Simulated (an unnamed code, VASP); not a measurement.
## Two plane-wave programs on ZrO2

```
CELL_PARAMETERS angstrom
3.97073 0.00000 0.00000
0.00000 3.97073 0.00000
0.00000 0.00000 10.59900
ATOMIC_POSITIONS crystal
Zr 0.00000 0.00000 0.00000
Zr 0.00000 0.50000 0.25000
Zr 0.50000 0.50000 0.50000
Zr 0.50000 0.00000 0.75000
O 0.50000 0.50000 0.29777
O 0.00000 0.00000 0.20223
O 0.00000 0.50000 0.45223
O 0.00000 0.50000 0.04777
O 0.00000 0.00000 0.79777
O 0.50000 0.50000 0.70223
O 0.50000 0.00000 0.95223
O 0.50000 0.00000 0.54777
```

Alike in both runs: task single point; functional PBE; k mesh 6 × 6 × 2; occupations gaussian, width 0.02 eV; no spin polarisation.

```csv
,VASP,unnamed code
version,VASP 6.6.1,unnamed code
potentials or method,"VASP PAW PBE potentials, release 64 (Zr_sv, O)","scalar-relativistic, plane waves, PAW"
plane-wave cutoff (eV),600,420
valence electrons in the cell,96,96
```

```tsv
	VASP	unnamed code	unnamed code less VASP
gap on the k mesh at the Fermi level (eV)	4.03	4.04	+0.004
least direct gap on the mesh (eV)	4.03	4.04	+0.004
pressure (GPa)	8.8	8.7	-0.13
traceless stress, the component that is largest in VASP (GPa)	-0.84	-0.86	-0.024
```

The functional is the same, so the differences come from potentials, cutoffs and numerics.

Run times:

- unnamed code: 50 s of wall time on 1 thread of an Arm Neoverse V2, started by `dft run input.yaml --threads 1 --pin off --max-ram 2560MiB --backend cpu --events-out ev --progress --plain --runs-dir out`.

Each time is that of a single run on a host shared with other jobs, which can slow it. A run may also have computed things that aren't shown. The unnamed code was a development build. These times show the scale of the cost.
